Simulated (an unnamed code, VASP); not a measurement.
# Two plane-wave programs on PbSe

File POSCAR:

```
PbSe
1.0
    0.0000000000      3.0401081059      3.0401081059
    3.0401081059      0.0000000000      3.0401081059
    3.0401081059      3.0401081059      0.0000000000
Pb Se
1 1
Direct
    0.0000000000      0.0000000000      0.0000000000
    0.5000000000      0.5000000000      0.5000000000
```

File INCAR.step1:

```
ALGO = Normal
EDIFF = 1E-5
ENCUT = 520
GGA = PE
ISIF = 2
ISMEAR = -1
LASPH = T
LCHARG = F
LREAL = F
LWAVE = T
NBANDS = 17
NELM = 80
PREC = Accurate
SIGMA = 0.05
```

File INCAR.step2:

```
AEXX = 0.2
AGGAC = 0.81
AGGAX = 0.72
ALDAC = 0.19
ALGO = Normal
EDIFF = 1E-7
ENCUT = 520
GGA = B3
ISIF = 2
ISMEAR = -1
ISTART = 1
LASPH = T
LCHARG = F
LHFCALC = T
LREAL = F
LWAVE = F
NBANDS = 17
NELM = 80
PREC = Accurate
PRECFOCK = Normal
SIGMA = 0.05
```

The input KPOINTS:

```
k-points
0
Gamma
  4 4 4
```

The input input.yaml:

```yaml
crystal:
  lattice:
    - [0.0, 3.0401081059, 3.0401081059]
    - [3.0401081059, 0.0, 3.0401081059]
    - [3.0401081059, 3.0401081059, 0.0]
  atoms:
    - { symbol: Pb, position: [0.0, 0.0, 0.0] }
    - { symbol: Se, position: [0.5, 0.5, 0.5] }
hamiltonian:
  xc: b3lyp
  pseudopotentials: { kind: paw }
kpoints:
  mp_grid: { grid: [4, 4, 4] }
scf:
  occupations: { method: fermi_dirac, width: 0.05 }
output:
  forces: true
  stress: true
  eigenvalues: true
  write_density: true
  write_potential: true
  elf: true
  volumetric_format: npy
```

Alike in both runs: task single point; functional B3LYP; k mesh 4 × 4 × 4; occupations fermi-dirac, width 0.05 eV; no spin polarisation.

```csv
,VASP,unnamed code
version,VASP 6.6.1,unnamed code
potentials or method,"VASP PAW PBE potentials, release 64 (Pb_d, Se)",unnamed-code PAW
plane-wave cutoff (eV),520,420
valence electrons in the cell,20,30
```

|  | VASP | unnamed code | unnamed code less VASP |
| --- | --- | --- | --- |
| gap on the k mesh at the Fermi level (eV) | 1.19 | 1.15 | -0.043 |
| least direct gap on the mesh (eV) | 1.19 | 1.15 | -0.043 |
| pressure (GPa) | 5.8 | 5.9 | +0.01 |

VASP's potentials were made for PBE, not for B3LYP. The functional is the same, so the differences come from potentials, cutoffs and numerics. VASP's potentials hold 20 valence electrons a cell and the unnamed code's 30, so a difference there can come from the potentials and not from the codes.

The k mesh is coarse, so the values compare programs but aren't converged. Neither program's run includes spin-orbit coupling.

Time and hardware:

- unnamed code: 11 s of wall time on 2 threads of an Arm Neoverse V1, started by `dft run input.yaml --threads 2 --pin off --max-ram 5632MiB --backend cpu --events-out ev --progress --plain --runs-dir out`.

Each run was timed once on a shared host, so it is rough. A run may also have computed things that aren't shown. The unnamed code was a development build. These times show the scale of the cost.
